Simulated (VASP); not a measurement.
Input of a VASP 6.6.1 run:

Contents of INCAR:

```
PREC = Accurate
ENCUT = 500
EDIFF = 1E-8
ISMEAR = -1
SIGMA = 0.05
LREAL = False
LASPH = True
NELM = 120
ALGO = Normal
ISIF = 2
LWAVE = False
LCHARG = True
GGA = PS
IBRION = 8
NSW = 1
GGA_COMPAT = False
```

The input KPOINTS:

```
Automatic mesh
0
Gamma
  8 8 8
```

File POSCAR:

```
Al3Au
1.0
   -2.0253330000      2.0253330000      4.0566000000
    2.0253330000     -2.0253330000      4.0566000000
    2.0253330000      2.0253330000     -4.0566000000
Au Al
1 3
Direct
    0.0000000000      0.0000000000      0.0000000000
    0.5000000000      0.5000000000      0.0000000000
    0.2500000000      0.7500000000      0.5000000000
    0.7500000000      0.2500000000      0.5000000000
```

Potentials or basis: VASP PAW PBE potentials, release 64 (Au, Al).

Run with:

```bash
$ cat potpaw_PBE.64/Au/POTCAR potpaw_PBE.64/Al/POTCAR > POTCAR
$ mpirun -np 1 vasp_std > vasp.out
```

Problem. What does it give for the highest phonon frequency at Γ?

Solution. 298 cm⁻¹.

Phonon frequencies in cm⁻¹ (negative: imaginary):
```csv
q point,frequencies
"(0.000, 0.000, 0.000)",0 0 0 63 63 109 182 217 217 257 257 298
```

Caveat: the cell stands under pressure or tension, which shifts response properties.

Run time: the PBEsol phonon run behind this took 8.6 min on one MPI rank of virtual AMD Turin. The host was shared with other jobs.
